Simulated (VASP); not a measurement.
# AlIn2N3 (Cmc2_1) in VASP: notebook, part 2 of 2

VASP 6.6.1. The steps go on from the part before.

## 4. Relaxation of cell and atoms, PBE, target pressure 25 GPa, at which the enthalpy is minimised

This run uses another cell than the first one, of 12.20 Å³/atom.

INCAR reads:

```
  PREC = Accurate
  ENCUT = 600
  EDIFF = 1E-6
  ISMEAR = 0
  SIGMA = 0.02
  LREAL = F
  LASPH = T
  NELM = 100
  ALGO = Normal
  ISIF = 3
  LWAVE = F
  LCHARG = F
  GGA = PE
  IBRION = 2
  NSW = 70
  EDIFFG = -0.008
  PSTRESS = 250.0
  KPAR = 4
```

KPOINTS reads:

```
Automatic mesh
0
Gamma
  6 6 6
```

POSCAR reads:

```
AlIn2N3
1.0
    4.9247462641     -2.8322979714      0.0000000000
    4.9247462641      2.8322979714      0.0000000000
    0.0000000000      0.0000000000      5.2481546261
Al In N
2 4 6
Direct
    0.3402855634      0.6597144366      0.9891069044
    0.6597144366      0.3402855634      0.4891069044
    0.9866911916      0.3365156617      0.9865878008
    0.6634843383      0.0133088084      0.9865878008
    0.0133088084      0.6634843383      0.4865878008
    0.3365156617      0.9866911916      0.4865878008
    0.9702917082      0.3320414766      0.3863500422
    0.6679585234      0.0297082918      0.3863500422
    0.0297082918      0.6679585234      0.8863500422
    0.3320414766      0.9702917082      0.8863500422
    0.3694933187      0.6305066813      0.3370174096
    0.6305066813      0.3694933187      0.8370174096
```

Potentials or basis: VASP PAW PBE potentials, release 64 (Al, In_d, N).

On the command line:

```
$ cat potpaw_PBE.64/Al/POTCAR potpaw_PBE.64/In_d/POTCAR potpaw_PBE.64/N/POTCAR > POTCAR
$ mpirun -np 4 vasp_std > vasp.out
```

OUTCAR:

```text
PREC = Accurate
   ENCUT = 600
   EDIFF = 1E-6
   ISMEAR = 0
   LREAL = F
   LASPH = T
   NELM = 100
   ISIF = 3
   GGA = PE
   IBRION = 2
   NSW = 70
   EDIFFG = -0.008
   PSTRESS = 250.0

 ion  position               nearest neighbor table
   1  0.340  0.660  0.989-   9 1.82  10 1.82  12 1.83  11 1.83   3 3.17   4 3.17   2 3.19   2 3.19
                             5 3.20   6 3.20   6 3.22   5 3.22   3 3.32   4 3.32   4 3.33   3 3.33
   2  0.660  0.340  0.489-   7 1.82   8 1.82  11 1.83  12 1.83   6 3.17   5 3.17   1 3.19   1 3.19
                             3 3.20   4 3.20   4 3.22   3 3.22   5 3.32   6 3.32   6 3.33   5 3.33
   3  0.987  0.337  0.987-   9 2.08  10 2.09  12 2.09   7 2.10   1 3.17   4 3.18   2 3.20   2 3.22
                             5 3.26   5 3.26   6 3.29   6 3.29   1 3.32   4 3.32   4 3.32   1 3.33
   4  0.663  0.013  0.987-  10 2.08   9 2.09  12 2.09   8 2.10   1 3.17   3 3.18   2 3.20   2 3.22
[... 464 lines left out ...]

 Free energy of the ion-electron system (eV)
  ---------------------------------------------------
  ext. energy  EPLUGINS =         0.00000000
  ---------------------------------------------------
  free energy    TOTEN  =       -70.97112599 eV

  energy without entropy =      -70.97112599  energy(sigma->0) =      -70.97112599

 E-fermi :   7.7967     XC(G=0): -11.3861

 val. band max:        7.6774391237   @ k =   0.0000   0.0000   0.0000
 cond. band min:       9.1216887501   @ k =   0.0000   0.0000   0.0000
 fundamental gap:      1.4442496264
 Fermi energy:         7.7966921735

 k-point     1 :       0.0000    0.0000    0.0000
  band No.  band energies     occupation
      1      -7.7164      2.00000
      2      -7.3728      2.00000
      3      -7.1347      2.00000
      4      -7.1260      2.00000
      5      -6.9450      2.00000
      6      -6.7569      2.00000
[... 1309 lines left out ...]
     51      14.3740      0.00000
     52      14.6814      0.00000

 [... further k-points ...]
[... 5 lines left out ...]
  --------------------------------------------------------------------------------------
  -------------------------------------------------------------------------------------
  Total       22.9526777     22.9614929     22.9605812      0.0000000      0.0000000      0.0000000
  in kB      249.9952636    250.0912759    250.0813465      0.0000000      0.0000000      0.0000000
  external PRESSURE =       0.0559620 kB  Pullay stress =     250.0000000 kB
[... 31 lines left out ...]
  energy  without entropy=      -70.9711259893  energy(sigma->0) =      -70.97112599

  enthalpy is  TOTEN    =       -48.0180133999 eV   P V=       22.9531125894

 reached required accuracy - stopping structural energy minimisation
```

OSZICAR:

```text
N       E                     dE             d eps       ncg     rms          rms(c)
DAV:   1     0.119161048322E+04    0.11916E+04   -0.44410E+04  5432   0.252E+03
DAV:   2     0.172160181685E+03   -0.10195E+04   -0.99187E+03  5480   0.656E+02
DAV:   3    -0.649417546120E+02   -0.23710E+03   -0.22945E+03  6340   0.274E+02
[... 123 lines left out ...]
       N       E                     dE             d eps       ncg     rms          rms(c)
DAV:   1    -0.709710883129E+02    0.30894E-02   -0.18533E-02  5548   0.719E-01    0.646E-02
DAV:   2    -0.709711347743E+02   -0.46461E-04   -0.77005E-04  8536   0.184E-01    0.242E-02
DAV:   3    -0.709711278518E+02    0.69225E-05   -0.18419E-05  8540   0.371E-02    0.170E-02
DAV:   4    -0.709711253180E+02    0.25338E-05   -0.43688E-06  5568   0.326E-02    0.394E-03
DAV:   5    -0.709711259893E+02   -0.67127E-06   -0.33634E-06  4172   0.155E-02
  16 F= -.48018013E+02 E0= -.48018013E+02  d E =-.313682E-04
```

It took 45 min on 4 MPI ranks of Oxide Virtual Turin-like, shared host; peak memory 0.57 GiB.

Results:

```yaml
Free_energy: -70.9711 eV
Relaxed_volume: 12.26 Å³/atom
Relaxed_cell: a = 5.699 Å, b = 5.699 Å, c = 5.243 Å, α = 90.00°, β = 90.00°, γ = 59.75°
Space_group_after_relaxing_to_0.1_Å: Cmc2_1 (No. 36)
Energy_change_on_relaxing_the_run_minimises_the_enthalpy: -9.5 meV/atom
Ionic_steps: 16
Pressure_after_relaxing: 25.0 GPa
Largest_force_after_relaxing: 0.007 eV/Å
Band_gap_on_the_k_mesh: 1.44 eV
```

Forces on the atoms (eV/Å):
```
Al   0.000  0.000 -0.002
Al   0.000  0.000 -0.002
In  -0.003 -0.001  0.004
In   0.003 -0.001  0.004
In   0.003  0.001  0.004
In  -0.003  0.001  0.004
N    0.004 -0.001  0.001
N   -0.004 -0.001  0.001
N   -0.004  0.001  0.001
N    0.004  0.001  0.001
N    0.000  0.002 -0.007
N    0.000 -0.002 -0.007
```

The path:
```csv
step,energy change (eV),largest force (eV/Å),pressure (GPa),volume (Å³)
1,0.0000,0.0994,26.28,146.41
2,-0.3192,0.0585,22.81,148.48
3,-0.1332,0.0514,24.89,147.23
4,-0.1358,0.0510,24.83,147.25
5,-0.1266,0.0285,24.92,147.19
6,-0.1191,0.0339,24.99,147.14
7,-0.1122,0.0322,25.04,147.09
8,-0.1071,0.0369,25.09,147.06
9,-0.1285,0.0197,24.87,147.19
10,-0.1235,0.0163,24.93,147.16
11,-0.1116,0.0159,25.04,147.08
12,-0.1084,0.0182,25.09,147.06
13,-0.1106,0.0167,25.05,147.08
14,-0.1154,0.0152,24.99,147.11
15,-0.1172,0.0152,24.97,147.12
16,-0.1142,0.0074,25.01,147.10
```

Final structure:
```yaml
crystal:
  lattice:
    - [4.94157, -2.83868, 0.00000]
    - [4.94157, 2.83868, 0.00000]
    - [0.00000, 0.00000, 5.24326]
  atoms:
    - { symbol: Al, position: [0.33909, 0.66091, 0.98886] }
    - { symbol: Al, position: [0.66091, 0.33909, 0.48886] }
    - { symbol: In, position: [0.98459, 0.33814, 0.98572] }
    - { symbol: In, position: [0.66186, 0.01541, 0.98572] }
    - { symbol: In, position: [0.01541, 0.66186, 0.48572] }
    - { symbol: In, position: [0.33814, 0.98459, 0.48572] }
    - { symbol: N, position: [0.97141, 0.33071, 0.38765] }
    - { symbol: N, position: [0.66929, 0.02859, 0.38765] }
    - { symbol: N, position: [0.02859, 0.66929, 0.88765] }
    - { symbol: N, position: [0.33071, 0.97141, 0.88765] }
    - { symbol: N, position: [0.37139, 0.62861, 0.33639] }
    - { symbol: N, position: [0.62861, 0.37139, 0.83639] }
```

Caveat: the cell is relaxed towards a set pressure, so the run minimises the enthalpy, not the energy; spin-orbit coupling is left out, which moves the levels of the heavy elements.

## 5. The runs side by side

```csv
task,cell,cutoff (eV),gap on the mesh (eV),pressure (GPa),largest force (eV/Å)
single point,"a = 6.115, b = 6.115, c = 5.401 Å, angles 90.0, 90.0, 59.8°, 12 atoms, atomic positions A",600,0.72,-5.1,0.49
single point,"a = 6.122, b = 6.122, c = 5.688 Å, angles 90.0, 90.0, 59.9°, 12 atoms, atomic positions B",520,0.48,-11.0,0.03
relaxation of cell and atoms,"relaxed to 25 GPa from a = 5.681, b = 5.681, c = 5.248 Å, angles 90.0, 90.0, 59.8°, 12 atoms, atomic positions C",600,1.44,25.0,0.01
```

Alike in all rows: level PBE; potentials or basis VASP PAW PBE potentials, release 64 (Al, In_d, N); no spin polarisation; k mesh 6 × 6 × 6; smearing gaussian 0.02 eV.

Caveats: spin-orbit coupling is left out, which moves the levels of the heavy elements; semilocal functionals underestimate gaps, and a narrow one can read as zero (at least some runs); the stress differs along the axes, from -9 to 3 GPa (at least some runs); the cell stands under tension (at least some runs); the cell is relaxed towards a set pressure, so the run minimises the enthalpy, not the energy (at least some runs).

Absolute energies hang on the potentials; compare differences alone.
